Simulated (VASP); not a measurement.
## ZnS: single point with PBE

**Experimental background.**

“Electronic, vibrational, and thermodynamic properties of ZnS (zincblende and rocksalt structure)”, 2009, arxiv:0911.5022 quotes, for a bulk crystal of ZnS at 19 K: band gap 3.85 eV (direct).

ZnS:

```xyz
2
Lattice="0.0000 2.7218 2.7218 2.7218 0.0000 2.7218 2.7218 2.7218 0.0000" Properties=species:S:1:pos:R:3 pbc="T T T"
Zn    1.3609    1.3609    1.3609
S     0.0000    0.0000    0.0000
```

| Quantity | Value |
| --- | --- |
| Program | VASP 6.6.1 |
| Task | single point |
| Functional | PBE |
| Potentials or basis | VASP PAW PBE potentials, release 64 (Zn, S) |
| Cutoff | 500 eV |
| k mesh | 10 × 10 × 10 |
| Occupations | gaussian, width 0.02 eV |
| Spin | no spin polarisation |

| Property | Result |
| --- | --- |
| Pressure | 0.1 GPa |
| Band gap on the k mesh | 2.02 eV |

Levels at points of the mesh, in eV from the valence-band top:
```tsv
k point	band 5	band 6	band 7	band 8	band 9	band 10	band 11	band 12	band 13	band 14
(0.00, 0.00, 0.00)	-5.78	-5.78	0.00	0.00	0.00	2.02	6.41	6.41	6.41	11.74
(0.50, 0.00, 0.00)	-5.75	-5.59	-5.15	-0.83	-0.83	3.27	6.94	6.94	8.79	12.07
(0.50, 0.50, 0.00)	-5.71	-5.57	-4.47	-2.14	-2.14	3.46	4.07	10.83	11.82	11.82
```

Wall time 20 s on 1 thread of Intel Xeon 8481C, with other jobs on the host, peak memory 0.17 GiB.

Against the measured gap of ZnS, 3.85 eV (direct; 19 K; quoted in “Electronic, vibrational, and thermodynamic properties of ZnS (zincblende and rocksalt structure)”, 2009, arxiv:0911.5022), the calculated 2.02 eV is off by -1.83 eV. The value is that of PBE, without temperature or zero-point motion. Semilocal functionals fall short of measured gaps as a rule.
